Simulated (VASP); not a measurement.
# MgF2 (P4_2/mnm) in VASP: relaxation of cell and atoms with r2SCAN

Aim: the relaxation of cell and atoms of MgF2 with r2SCAN.

All numbers are computed with VASP 6.6.1; they aren't measurements. Logs are shortened: lines on timing, memory, paths and dates and some standing lists are left out, and cuts for length are marked.

### 1 The cell of the first run

Symmetry: P4_2/mnm, No. 136, tetragonal system. The conventional cell has a = 4.698 Å, b = 4.698 Å, c = 3.093 Å, α = 90.00°, β = 90.00°, γ = 90.00°. Mg (site symmetry mmm) has 6 F at 2.02 Å within 2.7 Å. Within 2.7 Å of F (site symmetry m2m) lie 3 Mg at 2.02 Å and 1 F at 2.61 Å.

### 2 Relaxation of cell and atoms, r2SCAN

Input file POSCAR:

```
MgF2
1.0
    4.6975999816      0.0000000000      0.0000000000
    0.0000000000      4.6975999816      0.0000000000
    0.0000000000      0.0000000000      3.0930660499
Mg F
2 4
Direct
    0.0000000000      0.0000000000      0.0000000000
    0.5000000000      0.5000000000      0.5000000000
    0.3035644567      0.3035644567      0.0000000000
    0.1964355433      0.8035644567      0.5000000000
    0.6964355433      0.6964355433      0.0000000000
    0.8035644567      0.1964355433      0.5000000000
```

Input file INCAR.step1:

```
PREC = Accurate
ENCUT = 660
ISMEAR = -1
SIGMA = 0.02
LREAL = F
LASPH = T
NELM = 120
GGA = PE
ALGO = Normal
EDIFF = 1E-5
LWAVE = T
LCHARG = F
GGA_COMPAT = F
IBRION = 2
ISIF = 3
EDIFFG = -0.005
NELMIN = 4
NSW = 100
```

Input file INCAR.step2:

```
PREC = Accurate
ENCUT = 660
EDIFF = 1E-7
ISMEAR = -1
SIGMA = 0.02
LREAL = F
LASPH = T
NELM = 120
ALGO = Normal
ISIF = 3
LWAVE = F
LCHARG = F
METAGGA = R2SCAN
LMIXTAU = T
IBRION = 2
NSW = 80
EDIFFG = -0.005
ISTART = 1
GGA_COMPAT = F
NELMIN = 4
```

Input file KPOINTS:

```
Automatic mesh
0
Gamma
  6 6 8
```

Potentials or basis: VASP PAW PBE potentials, release 64 (Mg, F).

Launch:

```sh
$ cat potpaw_PBE.64/Mg/POTCAR potpaw_PBE.64/F/POTCAR > POTCAR
$ cp INCAR.step1 INCAR
$ mpirun -np 1 vasp_std > vasp.out
$ cp INCAR.step2 INCAR
$ mpirun -np 1 vasp_std > vasp.out
```

OUTCAR:

```text
PREC = Accurate
   ENCUT = 660
   EDIFF = 1E-7
   ISMEAR = -1
   LREAL = F
   LASPH = T
   NELM = 120
   ISIF = 3
   METAGGA = R2SCAN
   IBRION = 2
   NSW = 80
   EDIFFG = -0.005
   ISTART = 1
   NELMIN = 4

 ion  position               nearest neighbor table
   1  0.000  0.000  0.000-   3 2.02   5 2.02   4 2.02   6 2.02   4 2.02   6 2.02
   2  0.500  0.500  0.500-   4 2.02   6 2.02   5 2.02   3 2.02   3 2.02   5 2.02
   3  0.304  0.304  0.000-   1 2.02   2 2.02   2 2.02
   4  0.196  0.804  0.500-   2 2.02   1 2.02   1 2.02
   5  0.696  0.696  0.000-   1 2.02   2 2.02   2 2.02
   6  0.804  0.196  0.500-   2 2.02   1 2.02   1 2.02

  LATTYP: Found a simple tetragonal cell.
 ALAT       =     4.6975999816
 C/A-ratio  =     0.6584353845

  Lattice vectors:

 A1 = (   4.6975999816,   0.0000000000,   0.0000000000)
 A2 = (   0.0000000000,   4.6975999816,   0.0000000000)
 A3 = (   0.0000000000,   0.0000000000,   3.0930660499)

Analysis of symmetry for initial positions (statically):
=====================================================================
 Subroutine PRICEL returns:
 Original cell was already a primitive cell.

 Routine SETGRP: Setting up the symmetry group for a
 simple tetragonal supercell.

 Subroutine GETGRP returns: Found 16 space group operations
 (whereof  8 operations were pure point group operations)
 out of a pool of 16 trial point group operations.

The static configuration has the point symmetry D_2h.
 The point group associated with its full space group is D_4h.

Analysis of symmetry for dynamics (positions and initial velocities):
=====================================================================
 Subroutine PRICEL returns:
 Original cell was already a primitive cell.

 Routine SETGRP: Setting up the symmetry group for a
 simple tetragonal supercell.

 Subroutine GETGRP returns: Found 16 space group operations
 (whereof  8 operations were pure point group operations)
 out of a pool of 16 trial point group operations.

The dynamic configuration has the point symmetry D_2h.
 The point group associated with its full space group is D_4h.

 Subroutine INISYM returns: Found 16 space group operations
 (whereof  8 operations are pure point group operations),
 and found     1 'primitive' translations

----------------------------------------------------------------------------------------

                                     Primitive cell

  volume of cell :      68.2561

  direct lattice vectors                    reciprocal lattice vectors
     4.697599982  0.000000000  0.000000000     0.212874660  0.000000000  0.000000000
     0.000000000  4.697599982  0.000000000     0.000000000  0.212874660  0.000000000
     0.000000000  0.000000000  3.093066050     0.000000000  0.000000000  0.323303798

  length of vectors
     4.697599982  4.697599982  3.093066050     0.212874660  0.212874660  0.323303798

  position of ions in fractional coordinates (direct lattice)
     0.000000000  0.000000000  0.000000000
     0.500000000  0.500000000  0.500000000
     0.303564457  0.303564457  0.000000000
     0.196435543  0.803564457  0.500000000
     0.696435543  0.696435543  0.000000000
     0.803564457  0.196435543  0.500000000

  ion indices of the primitive-cell ions
   primitive index   ion index
                 1           1
                 2           2
                 3           3
                 4           4
                 5           5
                 6           6

----------------------------------------------------------------------------------------

 KPOINTS: Automatic mesh

Automatic generation of k-mesh.
 Grid dimensions read from file:
 generate k-points for:    6    6    8

 Generating k-lattice:

  Cartesian coordinates                     Fractional coordinates (reciprocal lattice)
     0.035479110  0.000000000  0.000000000     0.166666667  0.000000000  0.000000000
     0.000000000  0.035479110  0.000000000     0.000000000  0.166666667  0.000000000
     0.000000000  0.000000000  0.040412975     0.000000000  0.000000000  0.125000000

  Length of vectors
     0.035479110  0.035479110  0.040412975

  Shift w.r.t. Gamma in fractional coordinates (k-lattice)
     0.000000000  0.000000000  0.000000000

 Subroutine IBZKPT returns following result:
 ===========================================

 Found     50 irreducible k-points:

 Following reciprocal coordinates:
            Coordinates               Weight
  0.000000  0.000000  0.000000      1.000000
  0.166667  0.000000  0.000000      4.000000
  0.333333  0.000000  0.000000      4.000000
  0.500000  0.000000  0.000000      2.000000
  0.166667  0.166667  0.000000      4.000000
  0.333333  0.166667  0.000000      8.000000
[... 16 lines left out ...]
  0.333333  0.000000  0.250000      8.000000
  0.500000  0.000000  0.250000      4.000000
 [... further k-points ...]
   k-points           NKPTS =     50   k-points in BZ     NKDIM =     50   number of bands    NBANDS=     20
   number of dos      NEDOS =    301   number of ions     NIONS =      6
   total plane-waves  NPLWV =  44800
   dimension x,y,z NGX =    40 NGY =   40 NGZ =   28
   dimension x,y,z NGXF=    80 NGYF=   80 NGZF=   56
   ions per type =               2   4
   NGX,Y,Z   is equivalent  to a cutoff of  14.16, 14.16, 15.05 a.u.
   NGXF,Y,Z  is equivalent  to a cutoff of  28.31, 28.31, 30.10 a.u.
 SYSTEM =  unknown system
   PREC   = accura    normal or accurate (medium, high low for compatibility)
   ISTART =      1    job   : 0-new  1-cont  2-samecut
   ICHARG =      0    charge: 1-file 2-atom 10-const
   ISPIN  =      1    spin polarized calculation?
   LNONCOLLINEAR =      F non collinear calculations
   LSORBIT =      F    spin-orbit coupling
   LASPH  =      T    aspherical Exc in radial PAW
   ENCUT  =  660.0 eV  48.51 Ry    6.96 a.u.   9.84  9.84  6.48*2*pi/ulx,y,z
   NELM   =    120;   NELMIN=  4; NELMDL=  0     # of ELM steps
   EDIFF  = 0.1E-06   stopping-criterion for ELM
   LREAL  =      F    real-space projection
   EDIFFG = -.5E-02   stopping-criterion for IOM
   NSW    =     80    number of steps for IOM
   IBRION =      2    ionic relax: 0-MD 1-quasi-New 2-CG
   NFREE  =      1    steps in history (QN), initial steepest desc. (CG)
   ISIF   =      3    stress and relaxation
   ISYM   =      2    0-nonsym 1-usesym 2-fastsym
   POTIM  = 0.5000    time-step for ionic-motion
   TEBEG  =    0.0;   TEEND  =   0.0 temperature during run
   PSTRESS=    0.0 pullay stress
   NELECT =      32.0000    total number of electrons
   NUPDOWN=      -1.0000    fix difference up-down
   EMIN   =  10.00;   EMAX   =-10.00  energy-range for DOS
   EFERMI =   0.00;   METHOD = LEGACY
   ISMEAR =    -1;   SIGMA  =   0.02  broadening in eV -4-tet -1-fermi 0-gaus
   EFERMI_NEDOS =   21; number of points for ismear=-14 and -15
   IALGO  =     38    algorithm
   IMIX   =      4    mixing-type and parameters
     AMIX     =   0.40;   BMIX     =  1.00
     AMIX_MAG =   1.60;   BMIX_MAG =  1.00
  volume/ion in A,a.u.               =      11.38        76.77
  Fermi-wavevector in a.u.,A,eV,Ry     =   1.271777  2.403311 22.006301  1.617418
  Thomas-Fermi vector in A             =   2.404692
   LORBIT       =      0    0 simple, 1 ext, 2 COOP (PROOUT), +10 PAW based schemes
   METAGGA = R2SCAN    functional components
   LHFCALC =     F    Hartree Fock is set to
   AEXX    =    0.0000 exact exchange contribution
   IVDW    =     0    specifies the selected vdW correction
   LEPSILON=     F    determine dielectric tensor
   LRPA    =     F    only Hartree local field effects (RPA)
 conjugate gradient relaxation of ions
 non-spin polarized calculation
  energy-cutoff  :      660.00
  volume of cell :       68.26
 maximum number of plane-waves:      2656
 NGX is ok and might be reduce to    40

--------------------------------------- Ionic step        1  -------------------------------------------

 number of electron      31.9999995 magnetization

 Free energy of the ion-electron system (eV)
  ---------------------------------------------------
  ext. energy  EPLUGINS =         0.00000000
  ---------------------------------------------------
  free energy    TOTEN  =       -43.79546035 eV

  energy without entropy =      -43.79546035  energy(sigma->0) =      -43.79546035

------------------------ aborting loop because EDIFF is reached ----------------------------------------

  FORCE on cell =-STRESS in cart. coord.  units (eV):
  Direction    XX          YY          ZZ          XY          YZ          ZX
  --------------------------------------------------------------------------------------
  -------------------------------------------------------------------------------------
  Total       -2.4456025     -2.4456025     -2.7185269      0.0000000      0.0000000      0.0000000
  in kB      -57.4057232    -57.4057232    -63.8120888      0.0000000      0.0000000      0.0000000
  external PRESSURE =     -59.5411784 kB  Pullay stress =       0.0000000 kB
[... 145 lines left out ...]
  energy  without entropy=      -43.8741592763  energy(sigma->0) =      -43.87415928

--------------------------------------- Ionic step        5  -------------------------------------------

 number of electron      32.0000012 magnetization

 Free energy of the ion-electron system (eV)
  ---------------------------------------------------
  ext. energy  EPLUGINS =         0.00000000
  ---------------------------------------------------
  free energy    TOTEN  =       -43.87436788 eV

  energy without entropy =      -43.87436788  energy(sigma->0) =      -43.87436788

 E-fermi :  -1.2855     XC(G=0): -10.3259

 val. band max:       -1.7689236218   @ k =   0.0000   0.0000   0.0000
 cond. band min:       6.3601305988   @ k =   0.0000   0.0000   0.0000
 fundamental gap:      8.1290542206
 Fermi energy:        -1.2854678706

 k-point     1 :       0.0000    0.0000    0.0000
  band No.  band energies     occupation
      1     -23.6904      2.00000
      2     -22.8838      2.00000
      3     -22.8838      2.00000
      4     -22.7898      2.00000
      5      -5.8709      2.00000
      6      -4.3425      2.00000
[... 12 lines left out ...]
     19      11.5989      0.00000
[... 513 lines left out ...]
      4     -22.8051      2.00000
      5      -4.8986      2.00000
      6      -4.8986      2.00000
[... 12 lines left out ...]
     19      14.0096      0.00000
     20      14.0096      0.00000

 [... further k-points ...]
[... 5 lines left out ...]
  --------------------------------------------------------------------------------------
  -------------------------------------------------------------------------------------
  Total        0.0065205      0.0065205      0.0063477     -0.0000000      0.0000000      0.0000000
  in kB        0.1626785      0.1626785      0.1583675     -0.0000000      0.0000000      0.0000000
  external PRESSURE =       0.1612415 kB  Pullay stress =       0.0000000 kB
[... 21 lines left out ...]
  FREE ENERGIE OF THE ION-ELECTRON SYSTEM (eV)
  ---------------------------------------------------
  free  energy   TOTEN  =       -43.8743678762 eV

  energy  without entropy=      -43.8743678762  energy(sigma->0) =      -43.87436788

 reached required accuracy - stopping structural energy minimisation
```

It took 30 min on 1 thread of Oxide Virtual Turin-like, shared host; peak memory 0.25 GiB.

What came out:

* Free energy: -43.8744 eV
* Relaxed volume: 10.70 Å³/atom
* Relaxed cell: a = 4.601 Å, b = 4.601 Å, c = 3.033 Å, α = 90.00°, β = 90.00°, γ = 90.00°
* Space group after relaxing (to 0.1 Å): P4_2/mnm (No. 136)
* Energy gained by relaxing: 13.2 meV/atom
* Ionic steps: 5
* Pressure after relaxing: 0.0 GPa
* Band gap on the k mesh: 8.13 eV

The path:
| step | energy change (eV) | largest force (eV/Å) | pressure (GPa) | volume (Å³) |
| --- | --- | --- | --- | --- |
| 1 | 0.0000 | 0.0356 | -5.95 | 68.26 |
| 2 | -0.0773 | 0.0932 | 0.27 | 64.16 |
| 3 | -0.0774 | 0.0872 | -0.03 | 64.33 |
| 4 | -0.0787 | 0.0332 | -0.01 | 64.26 |
| 5 | -0.0789 | 0.0005 | 0.02 | 64.22 |

Final structure:
```cif
data_structure
_symmetry_space_group_name_H-M 'P 1'
_symmetry_Int_Tables_number 1
_cell_length_a 4.6013
_cell_length_b 4.6013
_cell_length_c 3.0332
_cell_angle_alpha 90.000
_cell_angle_beta 90.000
_cell_angle_gamma 90.000
_cell_volume 64.22
loop_
_atom_site_label
_atom_site_type_symbol
_atom_site_fract_x
_atom_site_fract_y
_atom_site_fract_z
_atom_site_occupancy
Mg1 Mg 0.00000 0.00000 0.00000 1
Mg2 Mg 0.50000 0.50000 0.50000 1
F1 F 0.30280 0.30280 0.00000 1
F2 F 0.19720 0.80280 0.50000 1
F3 F 0.69720 0.69720 0.00000 1
F4 F 0.80280 0.19720 0.50000 1
```

Caveat: the PAW data sets were made with another functional, which shifts forces and pressure a little. r2SCAN opens gaps a little over a GGA but as a rule still falls short of measured ones.
